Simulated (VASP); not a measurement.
# InP (F-43m) in VASP: single point with r2SCAN

Aim: the single point of InP with r2SCAN.

Program: VASP 6.6.1. These are calculated values, not measurements. Logs are shortened: lines on timing, memory, paths and dates and some standing lists are left out, and cuts for length are marked.

### Step 1. The cell of the first run

Symmetry: F-43m, No. 216, cubic system. The conventional cell has a = 5.960 Å, b = 5.960 Å, c = 5.960 Å, α = 90.00°, β = 90.00°, γ = 90.00°. Within 3.4 Å of In (site symmetry -43m) lie 4 P at 2.58 Å. P (site symmetry -43m) has 4 In at 2.58 Å within 3.4 Å.

### Step 2. Single point, r2SCAN

POSCAR

```
InP
1.0
    0.0000000000      2.9798370772      2.9798370772
    2.9798370772      0.0000000000      2.9798370772
    2.9798370772      2.9798370772      0.0000000000
In P
1 1
Direct
    0.0000000000      0.0000000000      0.0000000000
    0.2500000000      0.2500000000      0.2500000000
```

INCAR.step1

```
  PREC = Accurate
  ENCUT = 550
  ISMEAR = 0
  SIGMA = 0.02
  LREAL = False
  LASPH = True
  NELM = 120
  NBANDS = 16
  GGA = PE
  ALGO = Normal
  EDIFF = 1E-5
  LWAVE = True
  LCHARG = False
  GGA_COMPAT = False
```

INCAR.step2

```
  PREC = Accurate
  ENCUT = 550
  EDIFF = 1E-6
  ISMEAR = 0
  SIGMA = 0.02
  LREAL = False
  LASPH = True
  NELM = 120
  ALGO = Normal
  ISIF = 2
  LWAVE = False
  LCHARG = False
  METAGGA = R2SCAN
  LMIXTAU = True
  NBANDS = 16
  ISTART = 1
  GGA_COMPAT = False
```

KPOINTS

```
Automatic mesh
0
Gamma
  10 10 10
```

Potentials or basis: VASP PAW PBE potentials, release 64 (In_d, P).

The run is started by

```sh
$ cat potpaw_PBE.64/In_d/POTCAR potpaw_PBE.64/P/POTCAR > POTCAR
$ cp INCAR.step1 INCAR
$ mpirun -np 1 vasp_std > vasp.out
$ cp INCAR.step2 INCAR
$ mpirun -np 1 vasp_std > vasp.out
```

OUTCAR:

```text
PREC = Accurate
   ENCUT = 550
   EDIFF = 1E-6
   ISMEAR = 0
   LREAL = False
   LASPH = True
   NELM = 120
   ISIF = 2
   METAGGA = R2SCAN
   ISTART = 1

 ion  position               nearest neighbor table
   1  0.000  0.000  0.000-   2 2.58   2 2.58   2 2.58   2 2.58
   2  0.250  0.250  0.250-   1 2.58   1 2.58   1 2.58   1 2.58

  LATTYP: Found a face centered cubic cell.
 ALAT       =     5.9596741544

  Lattice vectors:

 A1 = (   0.0000000000,   2.9798370772,   2.9798370772)
 A2 = (   2.9798370772,   0.0000000000,   2.9798370772)
 A3 = (   2.9798370772,   2.9798370772,   0.0000000000)

Analysis of symmetry for initial positions (statically):
=====================================================================
 Subroutine PRICEL returns:
 Original cell was already a primitive cell.

 Routine SETGRP: Setting up the symmetry group for a
 face centered cubic supercell.

 Subroutine GETGRP returns: Found 24 space group operations
 (whereof 24 operations were pure point group operations)
 out of a pool of 48 trial point group operations.

The static configuration has the point symmetry T_d .

Analysis of symmetry for dynamics (positions and initial velocities):
=====================================================================
 Subroutine PRICEL returns:
 Original cell was already a primitive cell.

 Routine SETGRP: Setting up the symmetry group for a
 face centered cubic supercell.

 Subroutine GETGRP returns: Found 24 space group operations
 (whereof 24 operations were pure point group operations)
 out of a pool of 48 trial point group operations.

The dynamic configuration has the point symmetry T_d .

 Subroutine INISYM returns: Found 24 space group operations
 (whereof 24 operations are pure point group operations),
 and found     1 'primitive' translations

----------------------------------------------------------------------------------------

                                     Primitive cell

  volume of cell :      52.9185

  direct lattice vectors                    reciprocal lattice vectors
     0.000000000  2.979837077  2.979837077    -0.167794409  0.167794409  0.167794409
     2.979837077  0.000000000  2.979837077     0.167794409 -0.167794409  0.167794409
     2.979837077  2.979837077  0.000000000     0.167794409  0.167794409 -0.167794409

  length of vectors
     4.214126008  4.214126008  4.214126008     0.290628441  0.290628441  0.290628441

  position of ions in fractional coordinates (direct lattice)
     0.000000000  0.000000000  0.000000000
     0.250000000  0.250000000  0.250000000

  ion indices of the primitive-cell ions
   primitive index   ion index
                 1           1
                 2           2

----------------------------------------------------------------------------------------

 KPOINTS: Automatic mesh

Automatic generation of k-mesh.
 Grid dimensions read from file:
 generate k-points for:   10   10   10

 Generating k-lattice:

  Cartesian coordinates                     Fractional coordinates (reciprocal lattice)
    -0.016779441  0.016779441  0.016779441     0.100000000  0.000000000  0.000000000
     0.016779441 -0.016779441  0.016779441     0.000000000  0.100000000  0.000000000
     0.016779441  0.016779441 -0.016779441     0.000000000  0.000000000  0.100000000

  Length of vectors
     0.029062844  0.029062844  0.029062844

  Shift w.r.t. Gamma in fractional coordinates (k-lattice)
     0.000000000  0.000000000  0.000000000

 Subroutine IBZKPT returns following result:
 ===========================================

 Found     47 irreducible k-points:

 Following reciprocal coordinates:
            Coordinates               Weight
  0.000000  0.000000  0.000000      1.000000
  0.100000  0.000000  0.000000      8.000000
  0.200000  0.000000  0.000000      8.000000
  0.300000  0.000000  0.000000      8.000000
  0.400000  0.000000  0.000000      8.000000
  0.500000  0.000000  0.000000      4.000000
[... 16 lines left out ...]
  0.300000  0.300000  0.000000      6.000000
  0.400000  0.300000  0.000000     24.000000
 [... further k-points ...]
   k-points           NKPTS =     47   k-points in BZ     NKDIM =     47   number of bands    NBANDS=     16
   number of dos      NEDOS =    301   number of ions     NIONS =      2
   total plane-waves  NPLWV =  32768
   dimension x,y,z NGX =    32 NGY =   32 NGZ =   32
   dimension x,y,z NGXF=    64 NGYF=   64 NGZF=   64
   ions per type =               1   1
   NGX,Y,Z   is equivalent  to a cutoff of  12.62, 12.62, 12.62 a.u.
   NGXF,Y,Z  is equivalent  to a cutoff of  25.25, 25.25, 25.25 a.u.
 SYSTEM =  unknown system
   PREC   = accura    normal or accurate (medium, high low for compatibility)
   ISTART =      1    job   : 0-new  1-cont  2-samecut
   ICHARG =      0    charge: 1-file 2-atom 10-const
   ISPIN  =      1    spin polarized calculation?
   LNONCOLLINEAR =      F non collinear calculations
   LSORBIT =      F    spin-orbit coupling
   LASPH  =      T    aspherical Exc in radial PAW
   ENCUT  =  550.0 eV  40.42 Ry    6.36 a.u.   8.06  8.06  8.06*2*pi/ulx,y,z
   NELM   =    120;   NELMIN=  2; NELMDL=  0     # of ELM steps
   EDIFF  = 0.1E-05   stopping-criterion for ELM
   LREAL  =      F    real-space projection
   EDIFFG = 0.1E-04   stopping-criterion for IOM
   NSW    =      0    number of steps for IOM
   IBRION =     -1    ionic relax: 0-MD 1-quasi-New 2-CG
   NFREE  =      0    steps in history (QN), initial steepest desc. (CG)
   ISIF   =      2    stress and relaxation
   ISYM   =      2    0-nonsym 1-usesym 2-fastsym
   POTIM  = 0.5000    time-step for ionic-motion
   TEBEG  =    0.0;   TEEND  =   0.0 temperature during run
   PSTRESS=    0.0 pullay stress
   NELECT =      18.0000    total number of electrons
   NUPDOWN=      -1.0000    fix difference up-down
   EMIN   =  10.00;   EMAX   =-10.00  energy-range for DOS
   EFERMI =   0.00;   METHOD = LEGACY
   ISMEAR =     0;   SIGMA  =   0.02  broadening in eV -4-tet -1-fermi 0-gaus
   EFERMI_NEDOS =   21; number of points for ismear=-14 and -15
   IALGO  =     38    algorithm
   IMIX   =      4    mixing-type and parameters
     AMIX     =   0.40;   BMIX     =  1.00
     AMIX_MAG =   1.60;   BMIX_MAG =  1.00
  volume/ion in A,a.u.               =      26.46       178.56
  Fermi-wavevector in a.u.,A,eV,Ry     =   1.142781  2.159544 17.768518  1.305949
  Thomas-Fermi vector in A             =   2.279478
   LORBIT       =      0    0 simple, 1 ext, 2 COOP (PROOUT), +10 PAW based schemes
   METAGGA = R2SCAN    functional components
   LHFCALC =     F    Hartree Fock is set to
   AEXX    =    0.0000 exact exchange contribution
   IVDW    =     0    specifies the selected vdW correction
   LEPSILON=     F    determine dielectric tensor
   LRPA    =     F    only Hartree local field effects (RPA)
 non-spin polarized calculation
 Gauss-broadening in eV      SIGMA  =   0.02
  energy-cutoff  :      550.00
  volume of cell :       52.92
 maximum number of plane-waves:      1572
   NGX = 17   NGY = 17   NGZ = 17

 number of electron      18.0000005 magnetization

 Free energy of the ion-electron system (eV)
  ---------------------------------------------------
  ext. energy  EPLUGINS =         0.00000000
  ---------------------------------------------------
  free energy    TOTEN  =       -32.29096174 eV

  energy without entropy =      -32.29096174  energy(sigma->0) =      -32.29096174

 E-fermi :   4.5726     XC(G=0):  -9.6488

 val. band max:        4.4752750937   @ k =   0.0000   0.0000   0.0000
 cond. band min:       5.3505185652   @ k =   0.0000   0.0000   0.0000
 fundamental gap:      0.8752434714
 Fermi energy:         4.5726415342

 k-point     1 :       0.0000    0.0000    0.0000
  band No.  band energies     occupation
      1     -10.0913      2.00000
      2     -10.0913      2.00000
      3     -10.0913      2.00000
      4      -9.9380      2.00000
      5      -9.9380      2.00000
      6      -7.1832      2.00000
[... 8 lines left out ...]
     15      14.3176      0.00000
     16      14.3176      0.00000

 k-point     2 :       0.1000    0.0000    0.0000
  band No.  band energies     occupation
      1     -10.1028      2.00000
      2     -10.0869      2.00000
      3     -10.0869      2.00000
      4      -9.9380      2.00000
      5      -9.9380      2.00000
      6      -7.0714      2.00000
[... 8 lines left out ...]
     15      13.8396      0.00000
     16      13.9114      0.00000

 k-point     3 :       0.2000    0.0000    0.0000
  band No.  band energies     occupation
      1     -10.1317      2.00000
      2     -10.0759      2.00000
      3     -10.0759      2.00000
      4      -9.9370      2.00000
      5      -9.9370      2.00000
      6      -6.7512      2.00000
[... 8 lines left out ...]
     15      13.4249      0.00000
     16      14.2268      0.00000

 k-point     4 :       0.3000    0.0000    0.0000
  band No.  band energies     occupation
      1     -10.1655      2.00000
      2     -10.0642      2.00000
      3     -10.0642      2.00000
      4      -9.9338      2.00000
      5      -9.9338      2.00000
      6      -6.2766      2.00000
[... 8 lines left out ...]
     15      13.7225      0.00000
     16      13.8011      0.00000

 k-point     5 :       0.4000    0.0000    0.0000
  band No.  band energies     occupation
      1     -10.1917      2.00000
      2     -10.0566      2.00000
      3     -10.0566      2.00000
      4      -9.9292      2.00000
      5      -9.9292      2.00000
      6      -5.7810      2.00000
[... 8 lines left out ...]
     15      14.7083      0.00000
     16      14.7083      0.00000

 k-point     6 :       0.5000    0.0000    0.0000
  band No.  band energies     occupation
      1     -10.2014      2.00000
      2     -10.0541      2.00000
      3     -10.0541      2.00000
      4      -9.9270      2.00000
      5      -9.9270      2.00000
      6      -5.5439      2.00000
[... 8 lines left out ...]
     15      15.5843      0.00000
     16      15.5843      0.00000

 k-point     7 :       0.1000    0.1000    0.0000
  band No.  band energies     occupation
      1     -10.1114      2.00000
      2     -10.0827      2.00000
      3     -10.0827      2.00000
      4      -9.9413      2.00000
      5      -9.9350      2.00000
      6      -7.0343      2.00000
[... 8 lines left out ...]
     15      14.1455      0.00000
     16      14.4164      0.00000

 k-point     8 :       0.2000    0.1000    0.0000
  band No.  band energies     occupation
      1     -10.1355      2.00000
      2     -10.0735      2.00000
      3     -10.0715      2.00000
      4      -9.9439      2.00000
      5      -9.9320      2.00000
      6      -6.7837      2.00000
[... 8 lines left out ...]
     15      14.2228      0.00000
     16      14.9441      0.00000

 k-point     9 :       0.3000    0.1000    0.0000
  band No.  band energies     occupation
      1     -10.1650      2.00000
      2     -10.0636      2.00000
      3     -10.0592      2.00000
      4      -9.9436      2.00000
      5      -9.9286      2.00000
      6      -6.3577      2.00000
[... 8 lines left out ...]
     15      14.3338      0.00000
     16      14.6892      0.00000
[... 172 lines left out ...]
 k-point    19 :       0.5000    0.2000    0.0000
  band No.  band energies     occupation
      1     -10.2155      2.00000
      2     -10.0416      2.00000
      3     -10.0324      2.00000
      4      -9.9471      2.00000
      5      -9.9221      2.00000
      6      -5.3777      2.00000
[... 8 lines left out ...]
     15      15.6615      0.00000
     16      16.3040      0.00000

 k-point    20 :      -0.4000    0.2000    0.0000
  band No.  band energies     occupation
      1     -10.2128      2.00000
      2     -10.0439      2.00000
      3     -10.0351      2.00000
      4      -9.9389      2.00000
      5      -9.9290      2.00000
      6      -5.3110      2.00000
[... 8 lines left out ...]
     15      14.3775      0.00000
     16      16.0615      0.00000

 k-point    21 :      -0.3000    0.2000    0.0000
  band No.  band energies     occupation
      1     -10.1986      2.00000
      2     -10.0479      2.00000
      3     -10.0439      2.00000
      4      -9.9373      2.00000
      5      -9.9329      2.00000
      6      -5.6435      2.00000
[... 8 lines left out ...]
     15      15.1375      0.00000
     16      16.3585      0.00000

 k-point    22 :      -0.2000    0.2000    0.0000
  band No.  band energies     occupation
      1     -10.1764      2.00000
      2     -10.0575      2.00000
      3     -10.0543      2.00000
      4      -9.9417      2.00000
      5      -9.9308      2.00000
      6      -6.1151      2.00000
[... 8 lines left out ...]
     15      15.1395      0.00000
     16      16.1845      0.00000

 k-point    23 :       0.3000    0.3000    0.0000
  band No.  band energies     occupation
      1     -10.2120      2.00000
      2     -10.0302      2.00000
      3     -10.0302      2.00000
      4      -9.9647      2.00000
      5      -9.9174      2.00000
      6      -5.9717      2.00000
[... 8 lines left out ...]
     15      15.1275      0.00000
     16      17.6842      0.00000

 k-point    24 :       0.4000    0.3000    0.0000
  band No.  band energies     occupation
      1     -10.2307      2.00000
      2     -10.0213      2.00000
      3     -10.0187      2.00000
      4      -9.9679      2.00000
      5      -9.9142      2.00000
      6      -5.5750      2.00000
[... 8 lines left out ...]
     15      15.5705      0.00000
     16      17.5656      0.00000

 [... further k-points ...]

------------------------ aborting loop because EDIFF is reached ----------------------------------------

  FORCE on cell =-STRESS in cart. coord.  units (eV):
  Direction    XX          YY          ZZ          XY          YZ          ZX
  --------------------------------------------------------------------------------------
  -------------------------------------------------------------------------------------
  Total       -0.6029911     -0.6029911     -0.6029911      0.0000000      0.0000000      0.0000000
  in kB      -18.2563496    -18.2563496    -18.2563496      0.0000000      0.0000000      0.0000000
  external PRESSURE =     -18.2563496 kB  Pullay stress =       0.0000000 kB

 VOLUME and BASIS-vectors are now :
 -----------------------------------------------------------------------------
  energy-cutoff  :      550.00
  volume of cell :       52.92
      direct lattice vectors                 reciprocal lattice vectors
     0.000000000  2.979837077  2.979837077    -0.167794409  0.167794409  0.167794409
     2.979837077  0.000000000  2.979837077     0.167794409 -0.167794409  0.167794409
     2.979837077  2.979837077  0.000000000     0.167794409  0.167794409 -0.167794409

 POSITION                                       TOTAL-FORCE (eV/Angst)
 -----------------------------------------------------------------------------------
      0.00000      0.00000      0.00000        -0.000000     -0.000000     -0.000000
      1.48992      1.48992      1.48992         0.000000      0.000000      0.000000
 -----------------------------------------------------------------------------------
    total drift:                               -0.000000     -0.000000     -0.000000

  FREE ENERGIE OF THE ION-ELECTRON SYSTEM (eV)
  ---------------------------------------------------
  free  energy   TOTEN  =       -32.2909617373 eV

  energy  without entropy=      -32.2909617373  energy(sigma->0) =      -32.29096174
```

Wall time 2.1 min (1 thread of Intel Xeon 8481C, shared host); peak memory 0.21 GiB.

What came out:

- Free energy: -32.2910 eV
- Pressure: -1.8 GPa
- Band gap on the k mesh: 0.88 eV

Levels at points of the mesh, in eV from the valence-band top:
```
           k point  band 7  band 8  band 9  band 10  band 11  band 12
(0.00, 0.00, 0.00)    0.00    0.00    0.00     0.88     4.44     4.44
(0.50, 0.00, 0.00)   -5.61   -0.94   -0.94     1.73     5.15     5.15
(0.50, 0.50, 0.00)   -5.66   -2.24   -2.24     2.09     2.54     9.55
```

Caveat: the PAW data sets were made with another functional, which shifts forces and pressure a little; spin-orbit coupling is left out, which moves the levels of the heavy elements.
